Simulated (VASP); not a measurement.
# LiH3C3N3ClO3 (R3m) in VASP: single point with PBE

Aim: the single point of LiH3C3N3ClO3 with PBE.

All numbers are computed with VASP 6.6.1; they aren't measurements. Logs are shortened: lines on timing, memory, paths and dates and some standing lists are left out, and cuts for length are marked.

**1. The cell of the first run**

The structure is trigonal, space group R3m (No. 160). The conventional cell has a = 7.708 Å, b = 7.708 Å, c = 9.448 Å, α = 90.00°, β = 90.00°, γ = 120.00°. Li (site symmetry 3m) has 3 O at 1.91 Å and 1 Cl at 2.38 Å within 2.5 Å. Within 1.4 Å of H (site symmetry m) lie 1 N at 1.04 Å. Within 1.6 Å of C (site symmetry m) lie 1 O at 1.23 Å and 2 N at 1.37 Å. N (site symmetry m) has 1 H at 1.04 Å and 2 C at 1.37 Å within 1.4 Å. Within 2.7 Å of Cl (site symmetry 3m) lie 3 H at 2.07 Å and 1 Li at 2.38 Å. O (site symmetry m) has 1 C at 1.23 Å within 1.6 Å.

**2. Single point, PBE**

The input, INCAR:

```
PREC = Accurate
ENCUT = 1340
EDIFF = 1E-6
ISMEAR = -1
SIGMA = 0.02
LREAL = False
LASPH = True
NELM = 120
ALGO = Normal
ISIF = 2
LWAVE = False
LCHARG = False
GGA = PE
NBANDS = 42
GGA_COMPAT = False
```

The input, KPOINTS:

```
regular mesh
0
Gamma
  5 5 5
```

The input, POSCAR:

```
LiH3C3N3ClO3
1.0
    3.8539500000      2.2250790699      3.1494333333
   -3.8539500000      2.2250790699      3.1494333333
    0.0000000000     -4.4501581399      3.1494333333
Li H C N Cl O
1 3 3 3 1 3
Direct
    0.8935570522      0.8935570522      0.8935570522
    0.4701276186      0.9345646756      0.4701276186
    0.4701276186      0.4701276186      0.9345646756
    0.9345646756      0.4701276186      0.4701276186
    0.1829994975      0.1829994975      0.4991906201
    0.4991906201      0.1829994975      0.1829994975
    0.1829994975      0.4991906201      0.1829994975
    0.3887882667      0.0876036429      0.3887882667
    0.3887882667      0.3887882667      0.0876036429
    0.0876036429      0.3887882667      0.3887882667
    0.6420367970      0.6420367970      0.6420367970
    0.0915172578      0.0915172578      0.6837152643
    0.6837152643      0.0915172578      0.0915172578
    0.0915172578      0.6837152643      0.0915172578
```

Potentials or basis: VASP PAW PBE potentials, release 64 (Li_sv, H_h, C_h, N_h, Cl, O_h).

Run with:

```sh
$ cat potpaw_PBE.64/Li_sv/POTCAR potpaw_PBE.64/H_h/POTCAR potpaw_PBE.64/C_h/POTCAR potpaw_PBE.64/N_h/POTCAR potpaw_PBE.64/Cl/POTCAR potpaw_PBE.64/O_h/POTCAR > POTCAR
$ mpirun -np 1 vasp_std > vasp.out
```

OUTCAR:

```text
PREC = Accurate
   ENCUT = 1340
   EDIFF = 1E-6
   ISMEAR = -1
   LREAL = False
   LASPH = True
   NELM = 120
   ISIF = 2
   GGA = PE

 ion  position               nearest neighbor table
   1  0.894  0.894  0.894-  12 1.91  13 1.91  14 1.91  11 2.38
   2  0.470  0.935  0.470-   8 1.04
   3  0.470  0.470  0.935-   9 1.04
   4  0.935  0.470  0.470-  10 1.04
   5  0.183  0.183  0.499-  12 1.23  10 1.37   8 1.37
   6  0.499  0.183  0.183-  13 1.23   8 1.37   9 1.37
   7  0.183  0.499  0.183-  14 1.23  10 1.37   9 1.37
   8  0.389  0.088  0.389-   2 1.04   6 1.37   5 1.37
   9  0.389  0.389  0.088-   3 1.04   6 1.37   7 1.37
  10  0.088  0.389  0.389-   4 1.04   7 1.37   5 1.37
  11  0.642  0.642  0.642-   1 2.38
  12  0.092  0.092  0.684-   5 1.23   1 1.91
  13  0.684  0.092  0.092-   6 1.23   1 1.91
  14  0.092  0.684  0.092-   7 1.23   1 1.91

  LATTYP: Found a trigonal (rhomboedric) cell.
 ALAT       =     5.4518655331
 COS(alpha) =     0.0005711630

  Lattice vectors:

 A1 = (   3.8539500000,   2.2250790699,   3.1494333333)
 A2 = (  -3.8539500000,   2.2250790699,   3.1494333333)
 A3 = (   0.0000000000,  -4.4501581399,   3.1494333333)

Analysis of symmetry for initial positions (statically):
=====================================================================
 Subroutine PRICEL returns:
 Original cell was already a primitive cell.

 Routine SETGRP: Setting up the symmetry group for a
 trigonal (rhombohedral) supercell.

 Subroutine GETGRP returns: Found  6 space group operations
 (whereof  6 operations were pure point group operations)
 out of a pool of 12 trial point group operations.

The static configuration has the point symmetry C_3v.

Analysis of symmetry for dynamics (positions and initial velocities):
=====================================================================
 Subroutine PRICEL returns:
 Original cell was already a primitive cell.

 Routine SETGRP: Setting up the symmetry group for a
 trigonal (rhombohedral) supercell.

 Subroutine GETGRP returns: Found  6 space group operations
 (whereof  6 operations were pure point group operations)
 out of a pool of 12 trial point group operations.

The dynamic configuration has the point symmetry C_3v.

 Subroutine INISYM returns: Found  6 space group operations
[... 126 lines left out ...]
   NELECT =      58.0000    total number of electrons
   NUPDOWN=      -1.0000    fix difference up-down
   EMIN   =  10.00;   EMAX   =-10.00  energy-range for DOS
   EFERMI =   0.00;   METHOD = LEGACY
   ISMEAR =    -1;   SIGMA  =   0.02  broadening in eV -4-tet -1-fermi 0-gaus
   EFERMI_NEDOS =   21; number of points for ismear=-14 and -15
   IALGO  =     38    algorithm
   IMIX   =      4    mixing-type and parameters
     AMIX     =   0.40;   BMIX     =  1.00
     AMIX_MAG =   1.60;   BMIX_MAG =  1.00
  volume/ion in A,a.u.               =      11.57        78.11
  Fermi-wavevector in a.u.,A,eV,Ry     =   1.162356  2.196534 18.382438  1.351071
  Thomas-Fermi vector in A             =   2.298918
   LORBIT       =      0    0 simple, 1 ext, 2 COOP (PROOUT), +10 PAW based schemes
   GGA     = PE    functional components
   LHFCALC =     F    Hartree Fock is set to
   AEXX    =    0.0000 exact exchange contribution
   IVDW    =     0    specifies the selected vdW correction
   LEPSILON=     F    determine dielectric tensor
   LRPA    =     F    only Hartree local field effects (RPA)
 non-spin polarized calculation
  energy-cutoff  :     1340.00
  volume of cell :      162.04
 maximum number of plane-waves:     18070
 NGX is ok and might be reduce to    70
   NGX = 33   NGY = 33   NGZ = 33

 number of electron      57.9999999 magnetization

 Free energy of the ion-electron system (eV)
  ---------------------------------------------------
  ext. energy  EPLUGINS =         0.00000000
  ---------------------------------------------------
  free energy    TOTEN  =       -93.70689039 eV

  energy without entropy =      -93.70689039  energy(sigma->0) =      -93.70689039

 E-fermi :   0.0857     XC(G=0):  -8.2910

 val. band max:       -0.3907137907   @ k =   0.4000   0.4000   0.4000
 cond. band min:       4.3148002209   @ k =   0.4000  -0.0000   0.0000
 fundamental gap:      4.7055140116
 Fermi energy:         0.0856757596

 k-point     1 :       0.0000    0.0000    0.0000
  band No.  band energies     occupation
      1     -42.7667      2.00000
      2     -21.7753      2.00000
      3     -20.8102      2.00000
      4     -20.8102      2.00000
      5     -18.6301      2.00000
      6     -17.2043      2.00000
[... 825 lines left out ...]
     40      10.2318      0.00000
     41      10.5150      0.00000
 [bands above 41 left out]

------------------------ aborting loop because EDIFF is reached ----------------------------------------

  FORCE on cell =-STRESS in cart. coord.  units (eV):
  Direction    XX          YY          ZZ          XY          YZ          ZX
  --------------------------------------------------------------------------------------
  -------------------------------------------------------------------------------------
  Total        1.4189757      1.4189757      1.2952281     -0.0000000     -0.0000000      0.0000000
  in kB       14.0297633     14.0297633     12.8062406     -0.0000000     -0.0000000      0.0000000
  external PRESSURE =      13.6219224 kB  Pullay stress =       0.0000000 kB

 VOLUME and BASIS-vectors are now :
 -----------------------------------------------------------------------------
  energy-cutoff  :     1340.00
  volume of cell :      162.04
      direct lattice vectors                 reciprocal lattice vectors
     3.853950000  2.225079070  3.149433333     0.129737023  0.074903705  0.105839146
    -3.853950000  2.225079070  3.149433333    -0.129737023  0.074903705  0.105839146
     0.000000000 -4.450158140  3.149433333     0.000000000 -0.149807410  0.105839146

 POSITION                                       TOTAL-FORCE (eV/Angst)
 -----------------------------------------------------------------------------------
      0.00000     -0.00000      8.44260         0.000000     -0.000000      0.002108
     -1.78992      1.03341      5.90462        -0.001747      0.001009      0.002974
      0.00000     -2.06682      5.90462         0.000000     -0.002017      0.002974
      1.78992      1.03341      5.90462         0.001747      0.001009      0.002974
      0.00000     -1.40710      2.72486         0.000000     -0.005374     -0.000529
      1.21858      0.70355      2.72486         0.004654      0.002687     -0.000529
     -1.21858      0.70355      2.72486        -0.004654      0.002687     -0.000529
      1.16075     -0.67016      2.72483        -0.001916      0.001106      0.002561
      0.00000      1.34032      2.72483         0.000000     -0.002213      0.002561
     -1.16075     -0.67016      2.72483         0.001916      0.001106      0.002561
      0.00000     -0.00000      6.06616         0.000000     -0.000000      0.002360
      0.00000     -2.63537      2.72977         0.000000     -0.002490     -0.006495
      2.28230      1.31769      2.72977         0.002156      0.001245     -0.006495
     -2.28230      1.31769      2.72977        -0.002156      0.001245     -0.006495
 -----------------------------------------------------------------------------------
    total drift:                                0.000000     -0.000000     -0.002248

  FREE ENERGIE OF THE ION-ELECTRON SYSTEM (eV)
  ---------------------------------------------------
  free  energy   TOTEN  =       -93.7068903873 eV

  energy  without entropy=      -93.7068903873  energy(sigma->0) =      -93.70689039
```

OSZICAR:

```text
N       E                     dE             d eps       ncg     rms          rms(c)
DAV:   1     0.649744996885E+03    0.64974E+03   -0.47115E+04  1596   0.265E+03
DAV:   2    -0.323845471541E+01   -0.65298E+03   -0.62492E+03  2172   0.415E+02
DAV:   3    -0.964226993433E+02   -0.93184E+02   -0.92321E+02  2168   0.155E+02
DAV:   4    -0.100379463704E+03   -0.39568E+01   -0.39386E+01  2552   0.287E+01
DAV:   5    -0.100576065799E+03   -0.19660E+00   -0.19647E+00  2568   0.520E+00    0.167E+01
DAV:   6    -0.941312646749E+02    0.64448E+01   -0.18809E+01  1992   0.223E+01    0.664E+00
DAV:   7    -0.938248614827E+02    0.30640E+00   -0.19295E+00  2088   0.790E+00    0.389E+00
DAV:   8    -0.937033257217E+02    0.12154E+00   -0.50695E-01  2120   0.364E+00    0.101E+00
DAV:   9    -0.937043035993E+02   -0.97788E-03   -0.54917E-02  2416   0.142E+00    0.423E-01
DAV:  10    -0.937062375047E+02   -0.19339E-02   -0.11629E-02  2120   0.720E-01    0.126E-01
DAV:  11    -0.937066502604E+02   -0.41276E-03   -0.18663E-03  2472   0.244E-01    0.647E-02
DAV:  12    -0.937068400483E+02   -0.18979E-03   -0.43287E-04  2112   0.119E-01    0.277E-02
DAV:  13    -0.937068851106E+02   -0.45062E-04   -0.62817E-05  2184   0.488E-02    0.968E-03
DAV:  14    -0.937068894563E+02   -0.43457E-05   -0.11843E-05  2328   0.192E-02    0.405E-03
DAV:  15    -0.937068903873E+02   -0.93102E-06   -0.14090E-06  1504   0.799E-03
   1 F= -.93706890E+02 E0= -.93706890E+02  d E =-.121448E-11
```

Wall time 14 min (1 thread of Intel Xeon Platinum 8259CL at 2.50GHz (Skylake/Cascade Lake), shared host); peak memory 1 GiB.

Results:

```
Free energy            : -93.7069 eV
Pressure               : 1.4 GPa
Largest force          : 0.007 eV/Å
Band gap on the k mesh : 4.71 eV (least direct gap 4.85 eV)
```

Forces on the atoms (eV/Å):
```
Li   0.000  0.000  0.002
H   -0.002  0.001  0.003
H    0.000 -0.002  0.003
H    0.002  0.001  0.003
C    0.000 -0.005 -0.001
C    0.005  0.003 -0.001
C   -0.005  0.003 -0.001
N   -0.002  0.001  0.003
N    0.000 -0.002  0.003
N    0.002  0.001  0.003
Cl   0.000  0.000  0.002
O    0.000 -0.002 -0.006
O    0.002  0.001 -0.006
O   -0.002  0.001 -0.006
```

A k mesh can miss the band edges.
